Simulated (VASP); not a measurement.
# AlGa3N4 (Cmm2) in VASP: notebook

Runs on AlGa3N4. Level: r2SCAN. Tasks: single point.

All numbers are computed with VASP 6.6.1; they aren't measurements. Logs are shortened: lines on timing, memory, paths and dates and some standing lists are left out, and cuts for length are marked.

## (1) The cell of the first run

The structure is orthorhombic, space group Cmm2 (No. 35). Conventional cell: a = 6.324 Å, b = 6.324 Å, c = 4.472 Å, α = 90.00°, β = 90.00°, γ = 90.00°. Al (site symmetry mm2) has 4 N at 1.89 Å within 2.5 Å. Within 2.6 Å of Ga (site symmetry mm2) lie 4 N at 1.94 to 1.97 Å. Within 2.6 Å of Ga (site symmetry 2) lie 4 N at 1.95 Å. N (site symmetry m) has 1 Al at 1.89 Å and 3 Ga at 1.94 to 1.95 Å within 2.5 Å. N (site symmetry m) has 1 Al at 1.89 Å and 3 Ga at 1.95 to 1.97 Å within 2.5 Å.

## (2) Single point, r2SCAN (atom 2 (Ga) moved +0.025 Å along Cartesian [0 0 1])

POSCAR reads:

```
AlGa3N4
1.0
    4.4716853600      0.0000000000      0.0000000000
    0.0000000000      4.4716853600      0.0000000000
    0.0000000000      0.0000000000      4.4716853600
Al Ga N
1 3 4
Direct
    0.0000000000      0.0000000000      0.0000000000
    0.5000000000      0.5000000000      0.0055907332
    0.5000000000      0.0000000000      0.5000000000
    0.0000000000      0.5000000000      0.5000000000
    0.7557144200      0.7557144200      0.2442855800
    0.7557144200      0.2442855800      0.7557144200
    0.2442855800      0.7557144200      0.7557144200
    0.2442855800      0.2442855800      0.2442855800
```

INCAR.step1 reads:

```
SYSTEM = AlGa3N4
PREC = Accurate
ENCUT = 520
ISMEAR = 0
SIGMA = 0.05
LREAL = .FALSE.
LASPH = .TRUE.
NELM = 80
NBANDS = 41
GGA = PE
ALGO = Normal
EDIFF = 1E-4
LWAVE = .TRUE.
LCHARG = .FALSE.
```

INCAR.step2 reads:

```
SYSTEM = AlGa3N4
PREC = Accurate
ENCUT = 520
EDIFF = 1E-6
ISMEAR = 0
SIGMA = 0.05
LREAL = .FALSE.
LASPH = .TRUE.
NELM = 80
ALGO = Normal
ISIF = 2
LWAVE = .FALSE.
LCHARG = .FALSE.
METAGGA = R2SCAN
LMIXTAU = .TRUE.
NBANDS = 41
ISTART = 1
```

KPOINTS reads:

```
regular mesh
0
G
  6 6 6
  0 0 0
```

Potentials or basis: VASP PAW PBE potentials, release 64 (Al, Ga_d, N).

Run with:

```
cat potpaw_PBE.64/Al/POTCAR potpaw_PBE.64/Ga_d/POTCAR potpaw_PBE.64/N/POTCAR > POTCAR
cp INCAR.step1 INCAR
mpirun -np 1 vasp_std > vasp.out
cp INCAR.step2 INCAR
mpirun -np 1 vasp_std > vasp.out
```

OUTCAR:

```text
SYSTEM = AlGa3N4
   PREC = Accurate
   ENCUT = 520
   EDIFF = 1E-6
   ISMEAR = 0
   LREAL = .FALSE.
   LASPH = .TRUE.
   NELM = 80
   ISIF = 2
   METAGGA = R2SCAN
   ISTART = 1

 ion  position               nearest neighbor table
   1  0.000  0.000  0.000-   5 1.89   6 1.89   7 1.89   8 1.89
   2  0.500  0.500  0.006-   5 1.94   8 1.94   7 1.97   6 1.97
   3  0.500  0.000  0.500-   5 1.95   6 1.95   7 1.95   8 1.95
   4  0.000  0.500  0.500-   5 1.95   6 1.95   7 1.95   8 1.95
   5  0.756  0.756  0.244-   1 1.89   2 1.94   3 1.95   4 1.95
   6  0.756  0.244  0.756-   1 1.89   3 1.95   4 1.95   2 1.97
   7  0.244  0.756  0.756-   1 1.89   3 1.95   4 1.95   2 1.97
   8  0.244  0.244  0.244-   1 1.89   2 1.94   3 1.95   4 1.95

  LATTYP: Found a simple cubic cell.
 ALAT       =     4.4716853600

  Lattice vectors:

 A1 = (   4.4716853600,   0.0000000000,   0.0000000000)
 A2 = (   0.0000000000,   4.4716853600,   0.0000000000)
 A3 = (   0.0000000000,   0.0000000000,   4.4716853600)

Analysis of symmetry for initial positions (statically):
=====================================================================
 Subroutine PRICEL returns:
 Original cell was already a primitive cell.

 Routine SETGRP: Setting up the symmetry group for a
 simple cubic supercell.

 Subroutine GETGRP returns: Found  4 space group operations
 (whereof  4 operations were pure point group operations)
 out of a pool of 48 trial point group operations.

The static configuration has the point symmetry C_2v.

Analysis of symmetry for dynamics (positions and initial velocities):
=====================================================================
 Subroutine PRICEL returns:
 Original cell was already a primitive cell.

 Routine SETGRP: Setting up the symmetry group for a
 simple cubic supercell.

 Subroutine GETGRP returns: Found  4 space group operations
 (whereof  4 operations were pure point group operations)
 out of a pool of 48 trial point group operations.

The dynamic configuration has the point symmetry C_2v.

 Subroutine INISYM returns: Found  4 space group operations
 (whereof  4 operations are pure point group operations),
 and found     1 'primitive' translations

----------------------------------------------------------------------------------------

                                     Primitive cell

  volume of cell :      89.4157

  direct lattice vectors                    reciprocal lattice vectors
     4.471685360  0.000000000  0.000000000     0.223629330  0.000000000  0.000000000
     0.000000000  4.471685360  0.000000000     0.000000000  0.223629330  0.000000000
     0.000000000  0.000000000  4.471685360     0.000000000  0.000000000  0.223629330

  length of vectors
     4.471685360  4.471685360  4.471685360     0.223629330  0.223629330  0.223629330

  position of ions in fractional coordinates (direct lattice)
     0.000000000  0.000000000  0.000000000
     0.500000000  0.500000000  0.005590733
     0.500000000  0.000000000  0.500000000
     0.000000000  0.500000000  0.500000000
     0.755714420  0.755714420  0.244285580
     0.755714420  0.244285580  0.755714420
     0.244285580  0.755714420  0.755714420
     0.244285580  0.244285580  0.244285580

  ion indices of the primitive-cell ions
   primitive index   ion index
                 1           1
                 2           2
                 3           3
                 4           4
                 5           5
                 6           6
                 7           7
                 8           8

----------------------------------------------------------------------------------------

 KPOINTS: regular mesh

Automatic generation of k-mesh.
 Grid dimensions read from file:
 generate k-points for:    6    6    6

 Generating k-lattice:

  Cartesian coordinates                     Fractional coordinates (reciprocal lattice)
     0.037271555  0.000000000  0.000000000     0.166666667  0.000000000  0.000000000
     0.000000000  0.037271555  0.000000000     0.000000000  0.166666667  0.000000000
     0.000000000  0.000000000  0.037271555     0.000000000  0.000000000  0.166666667

  Length of vectors
     0.037271555  0.037271555  0.037271555

  Shift w.r.t. Gamma in fractional coordinates (k-lattice)
     0.000000000  0.000000000  0.000000000

 Subroutine IBZKPT returns following result:
 ===========================================

 Found     52 irreducible k-points:

 Following reciprocal coordinates:
            Coordinates               Weight
  0.000000  0.000000  0.000000      1.000000
  0.166667  0.000000  0.000000      4.000000
  0.000000  0.000000  0.166667      2.000000
  0.333333  0.000000  0.000000      4.000000
  0.000000  0.000000  0.333333      2.000000
  0.500000  0.000000  0.000000      2.000000
[... 16 lines left out ...]
  0.333333  0.000000  0.500000      4.000000
  0.500000  0.500000  0.000000      1.000000
 [... further k-points ...]
[... 33 lines left out ...]
   ISMEAR =     0;   SIGMA  =   0.05  broadening in eV -4-tet -1-fermi 0-gaus
   EFERMI_NEDOS =   21; number of points for ismear=-14 and -15
   IALGO  =     38    algorithm
   IMIX   =      4    mixing-type and parameters
     AMIX     =   0.40;   BMIX     =  1.00
     AMIX_MAG =   1.60;   BMIX_MAG =  1.00
  volume/ion in A,a.u.               =      11.18        75.43
  Fermi-wavevector in a.u.,A,eV,Ry     =   1.448997  2.738207 28.566688  2.099592
  Thomas-Fermi vector in A             =   2.566774
   LORBIT       =      0    0 simple, 1 ext, 2 COOP (PROOUT), +10 PAW based schemes
   METAGGA = R2SCAN    functional components
   LHFCALC =     F    Hartree Fock is set to
   AEXX    =    0.0000 exact exchange contribution
   IVDW    =     0    specifies the selected vdW correction
   LEPSILON=     F    determine dielectric tensor
   LRPA    =     F    only Hartree local field effects (RPA)
 non-spin polarized calculation
 Gauss-broadening in eV      SIGMA  =   0.05
  energy-cutoff  :      520.00
  volume of cell :       89.42
 maximum number of plane-waves:      2469
 NGX is ok and might be reduce to    36

 number of electron      61.9999976 magnetization

 Free energy of the ion-electron system (eV)
  ---------------------------------------------------
  ext. energy  EPLUGINS =         0.00000000
  ---------------------------------------------------
  free energy    TOTEN  =       -84.86096700 eV

  energy without entropy =      -84.86096700  energy(sigma->0) =      -84.86096700

 E-fermi :   5.3594     XC(G=0): -12.3584

 val. band max:        5.1491828964   @ k =   0.0000   0.0000   0.0000
 cond. band min:       7.9258962528   @ k =   0.0000   0.0000   0.0000
 fundamental gap:      2.7767133564
 Fermi energy:         5.3593567406

 k-point     1 :       0.0000    0.0000    0.0000
  band No.  band energies     occupation
      1     -11.3184      2.00000
      2      -9.9828      2.00000
      3      -9.9400      2.00000
      4      -9.8998      2.00000
      5      -8.3663      2.00000
      6      -8.3659      2.00000
[... 33 lines left out ...]
     40      16.7289      0.00000
     41      16.7354      0.00000

 k-point     2 :       0.1667    0.0000    0.0000
  band No.  band energies     occupation
      1     -11.2075      2.00000
      2     -10.0176      2.00000
      3      -9.9422      2.00000
      4      -9.9191      2.00000
      5      -8.3687      2.00000
      6      -8.3616      2.00000
[... 33 lines left out ...]
     40      16.9508      0.00000
     41      16.9533      0.00000

 k-point     3 :       0.0000    0.0000    0.1667
  band No.  band energies     occupation
      1     -11.2077      2.00000
      2      -9.9914      2.00000
      3      -9.9852      2.00000
      4      -9.9022      2.00000
      5      -8.3688      2.00000
      6      -8.3624      2.00000
[... 875 lines left out ...]
      2     -10.2503      2.00000
      3     -10.0969      2.00000
      4      -9.9966      2.00000
      5      -8.3521      2.00000
      6      -8.3372      2.00000
[... 33 lines left out ...]
     40      15.6058      0.00000
     41      15.8265      0.00000

 k-point    24 :       0.5000    0.5000    0.0000
  band No.  band energies     occupation
      1     -10.3230      2.00000
      2     -10.1980      2.00000
      3     -10.1045      2.00000
      4     -10.0957      2.00000
      5      -8.3438      2.00000
      6      -8.3427      2.00000
[... 33 lines left out ...]
     40      15.7398      0.00000
     41      15.7958      0.00000

 [... further k-points ...]

------------------------ aborting loop because EDIFF is reached ----------------------------------------

  FORCE on cell =-STRESS in cart. coord.  units (eV):
  Direction    XX          YY          ZZ          XY          YZ          ZX
  --------------------------------------------------------------------------------------
  -------------------------------------------------------------------------------------
  Total       -0.0882307     -0.0882307     -0.0762737      0.2040142      0.0000000      0.0000000
  in kB       -1.5809447     -1.5809447     -1.3666956      3.6555873      0.0000000      0.0000000
  external PRESSURE =      -1.5095283 kB  Pullay stress =       0.0000000 kB

 VOLUME and BASIS-vectors are now :
 -----------------------------------------------------------------------------
  energy-cutoff  :      520.00
  volume of cell :       89.42
      direct lattice vectors                 reciprocal lattice vectors
     4.471685360  0.000000000  0.000000000     0.223629330  0.000000000  0.000000000
     0.000000000  4.471685360  0.000000000     0.000000000  0.223629330  0.000000000
     0.000000000  0.000000000  4.471685360     0.000000000  0.000000000  0.223629330

 POSITION                                       TOTAL-FORCE (eV/Angst)
 -----------------------------------------------------------------------------------
      0.00000      0.00000      0.00000         0.000000     -0.000000     -0.080863
      2.23584      2.23584      0.02500         0.000000     -0.000000     -0.459419
      2.23584      0.00000      2.23584         0.000000     -0.000000      0.119809
      0.00000      2.23584      2.23584         0.000000     -0.000000      0.119809
      3.37932      3.37932      1.09237         0.062079      0.062079      0.073477
      3.37932      1.09237      3.37932        -0.049452      0.049452      0.076855
      1.09237      3.37932      3.37932         0.049452     -0.049452      0.076855
      1.09237      1.09237      1.09237        -0.062079     -0.062079      0.073477
 -----------------------------------------------------------------------------------
    total drift:                               -0.000000     -0.000000     -0.009653

  FREE ENERGIE OF THE ION-ELECTRON SYSTEM (eV)
  ---------------------------------------------------
  free  energy   TOTEN  =       -84.8609669980 eV

  energy  without entropy=      -84.8609669980  energy(sigma->0) =      -84.86096700
```

Run time: 4.1 min. Hardware: 1 thread of Intel Xeon 6975P-C (Granite Rapids), shared host; peak memory 0.31 GiB.

What came out:

```
Free energy            : -84.8610 eV
Pressure               : -0.2 GPa
Largest force          : 0.459 eV/Å
Band gap on the k mesh : 2.78 eV
```

Forces on the atoms (eV/Å):
```
Al   0.000  0.000 -0.081
Ga   0.000  0.000 -0.459
Ga   0.000  0.000  0.120
Ga   0.000  0.000  0.120
N    0.062  0.062  0.073
N   -0.049  0.049  0.077
N    0.049 -0.049  0.077
N   -0.062 -0.062  0.073
```

Stress tensor (GPa, compression positive):
```
-0.16  0.37  0.00
 0.37 -0.16  0.00
 0.00  0.00 -0.14
```

Caveat: the cell differs from its parent crystal (atom 2 (Ga) moved +0.025 Å along Cartesian [0 0 1]); the PAW data sets were made with another functional, which shifts forces and pressure a little.

## (3) Single point, r2SCAN (atom 2 (Ga) moved +0.087 Å along Cartesian [0 0 1])

POSCAR, as its differences from that of step 2:

```diff
@@ -9,3 +9,3 @@
     0.0000000000      0.0000000000      0.0000000000
-    0.5000000000      0.5000000000      0.0055907332
+    0.5000000000      0.5000000000      0.0195675664
     0.5000000000      0.0000000000      0.5000000000
```

INCAR.step1 reads:

```
SYSTEM = AlGa3N4
PREC     = Accurate       ! precision mode
ENCUT    = 520            ! plane-wave cutoff, eV
ISMEAR   = 0              ! smearing method
SIGMA    = 0.05           ! smearing width, eV
LREAL    = .FALSE.        ! projectors in reciprocal space
LASPH    = .TRUE.         ! aspherical terms in the spheres
NELM     = 80             ! most SCF steps
NBANDS   = 41             ! bands
GGA      = PE             ! functional
ALGO     = Normal         ! electronic algorithm
EDIFF    = 1E-4           ! SCF threshold, eV
LWAVE    = .TRUE.         ! write WAVECAR
LCHARG   = .FALSE.        ! write CHGCAR
```

INCAR.step2 reads:

```
SYSTEM = AlGa3N4
PREC     = Accurate       ! precision mode
ENCUT    = 520            ! plane-wave cutoff, eV
EDIFF    = 1E-7           ! SCF threshold, eV
ISMEAR   = 0              ! smearing method
SIGMA    = 0.05           ! smearing width, eV
LREAL    = .FALSE.        ! projectors in reciprocal space
LASPH    = .TRUE.         ! aspherical terms in the spheres
NELM     = 80             ! most SCF steps
ALGO     = Normal         ! electronic algorithm
ISIF     = 2              ! what is computed and relaxed
LWAVE    = .FALSE.        ! write WAVECAR
LCHARG   = .FALSE.        ! write CHGCAR
METAGGA  = R2SCAN         ! meta-GGA
LMIXTAU  = .TRUE.       
NBANDS   = 41             ! bands
ISTART   = 1
```

KPOINTS reads:

```
Automatic mesh
0
G
  6 6 6
  0 0 0
```

Potentials or basis: VASP PAW PBE potentials, release 64 (Al, Ga_d, N).

Run with:

```
cat potpaw_PBE.64/Al/POTCAR potpaw_PBE.64/Ga_d/POTCAR potpaw_PBE.64/N/POTCAR > POTCAR
cp INCAR.step1 INCAR
mpirun -np 1 vasp_std > vasp.out
cp INCAR.step2 INCAR
mpirun -np 1 vasp_std > vasp.out
```

Wall time 4.5 min (1 thread of Intel Xeon 6975P-C (Granite Rapids), shared host); peak memory 0.31 GiB.

The run converged. Its results:

- Free energy: -84.7976 eV
- Pressure: 0.0 GPa
- Largest force: 1.578 eV/Å
- Band gap on the k mesh: 2.73 eV

Forces on the atoms (eV/Å):
```
Al   0.000  0.000 -0.286
Ga   0.000  0.000 -1.578
Ga   0.000  0.000  0.416
Ga   0.000  0.000  0.416
N    0.236  0.236  0.275
N   -0.158  0.158  0.241
N    0.158 -0.158  0.241
N   -0.236 -0.236  0.275
```

Stress tensor (GPa, compression positive):
```
 0.17  1.28  0.00
 1.28  0.17  0.00
 0.00  0.00 -0.21
```

Levels at points of the mesh, in eV from the valence-band top:
```csv
k point,band 29,band 30,band 31,band 32,band 33,band 34
"(0.00, 0.00, 0.00)",-0.07,-0.04,0.00,2.73,3.65,3.90
"(0.50, 0.00, 0.00)",-1.55,-1.23,-1.23,5.36,5.47,6.75
"(0.00, 0.00, 0.50)",-1.46,-1.27,-1.12,5.29,5.59,6.58
"(0.50, 0.50, 0.00)",-1.06,-0.80,-0.61,7.17,7.40,7.41
"(0.00, 0.50, 0.50)",-1.03,-0.99,-0.61,7.17,7.43,7.45
"(0.50, 0.50, 0.50)",-0.76,-0.63,-0.57,5.47,5.49,5.52
```

Caveat: the cell differs from its parent crystal (atom 2 (Ga) moved +0.087 Å along Cartesian [0 0 1]); the PAW data sets were made with another functional, which shifts forces and pressure a little.

## (4) Single point, r2SCAN (atom 2 (Ga) moved +0.062 Å along Cartesian [0 0 1])

POSCAR, as its differences from that of step 3:

```diff
@@ -9,3 +9,3 @@
     0.0000000000      0.0000000000      0.0000000000
-    0.5000000000      0.5000000000      0.0195675664
+    0.5000000000      0.5000000000      0.0139768331
     0.5000000000      0.0000000000      0.5000000000
```

INCAR.step1 reads:

```
PREC     = Accurate       # precision mode
ENCUT    = 520            # plane-wave cutoff, eV
ISMEAR   = 0              # smearing method
SIGMA    = 0.05           # smearing width, eV
LREAL    = False          # projectors in reciprocal space
LASPH    = True           # aspherical terms in the spheres
NELM     = 100            # most SCF steps
NBANDS   = 41             # bands
GGA      = PE             # functional
ALGO     = Normal         # electronic algorithm
EDIFF    = 1E-4           # SCF threshold, eV
LWAVE    = True           # write WAVECAR
LCHARG   = False          # write CHGCAR
```

INCAR.step2 reads:

```
PREC     = Accurate       # precision mode
ENCUT    = 520            # plane-wave cutoff, eV
EDIFF    = 1E-7           # SCF threshold, eV
ISMEAR   = 0              # smearing method
SIGMA    = 0.05           # smearing width, eV
LREAL    = False          # projectors in reciprocal space
LASPH    = True           # aspherical terms in the spheres
NELM     = 100            # most SCF steps
ALGO     = Normal         # electronic algorithm
ISIF     = 2              # what is computed and relaxed
LWAVE    = False          # write WAVECAR
LCHARG   = True           # write CHGCAR
METAGGA  = R2SCAN         # meta-GGA
LMIXTAU  = True         
LELF     = True           # ELF
LVHAR    = True         
NBANDS   = 41             # bands
ISTART   = 1
```

KPOINTS reads:

```
Automatic mesh
0
Gamma
  6 6 6
```

Run with:

```
cat potpaw_PBE.64/Al/POTCAR potpaw_PBE.64/Ga_d/POTCAR potpaw_PBE.64/N/POTCAR > POTCAR
cp INCAR.step1 INCAR
mpirun -np 1 vasp_std > vasp.out
cp INCAR.step2 INCAR
mpirun -np 1 vasp_std > vasp.out
```

Run time: 4.4 min. Hardware: 1 thread of Intel Xeon 6975P-C (Granite Rapids), shared host; peak memory 0.31 GiB.

It converged, with:

```
Free energy            : -84.8315 eV
Pressure               : -0.1 GPa
Largest force          : 1.125 eV/Å
Band gap on the k mesh : 2.75 eV
```

Forces on the atoms (eV/Å):
```
Al   0.000  0.000 -0.205
Ga   0.000  0.000 -1.125
Ga   0.000  0.000  0.296
Ga   0.000  0.000  0.296
N    0.163  0.163  0.192
N   -0.119  0.119  0.178
N    0.119 -0.119  0.178
N   -0.163 -0.163  0.192
```

Stress tensor (GPa, compression positive):
```
-0.01  0.91  0.00
 0.91 -0.01  0.00
 0.00  0.00 -0.23
```

Levels at points of the mesh, in eV from the valence-band top:
```
           k point  band 27  band 28  band 29  band 30  band 31  band 32  band 33  band 34  band 35  band 36
(0.00, 0.00, 0.00)    -2.52    -2.46    -0.05    -0.03     0.00     2.75     3.73     3.91     4.06     7.09
(0.50, 0.00, 0.00)    -2.87    -1.55    -1.54    -1.22    -1.22     5.38     5.50     6.76     6.76     8.35
(0.00, 0.00, 0.50)    -2.89    -1.69    -1.45    -1.28    -1.14     5.34     5.57     6.64     6.85     8.35
(0.50, 0.50, 0.00)    -3.06    -1.17    -1.03    -0.85    -0.61     7.20     7.43     7.43     7.91     8.00
(0.00, 0.50, 0.50)    -2.99    -1.03    -1.01    -0.99    -0.61     7.20     7.44     7.45     7.86     7.98
(0.50, 0.50, 0.50)    -0.83    -0.79    -0.76    -0.65    -0.60     5.49     5.51     5.53     6.86     9.59
```

Caveat: the cell differs from its parent crystal (atom 2 (Ga) moved +0.062 Å along Cartesian [0 0 1]); the PAW data sets were made with another functional, which shifts forces and pressure a little.

## (5) The runs side by side

```tsv
cell	gap on the mesh (eV)	pressure (GPa)	largest force (eV/Å)
as given, atomic positions A	2.78	-0.2	0.46
as given, atomic positions B	2.73	0.0	1.58
as given, atomic positions C	2.75	-0.1	1.12
```

Alike in all rows: task single point; level r2SCAN; potentials or basis VASP PAW PBE potentials, release 64 (Al, Ga_d, N); no spin polarisation; k mesh 6 × 6 × 6; cutoff (eV) 520; smearing gaussian 0.05 eV.

Caveats: the PAW data sets were made with another functional, which shifts forces and pressure a little.

Absolute energies hang on the potentials; compare differences alone.
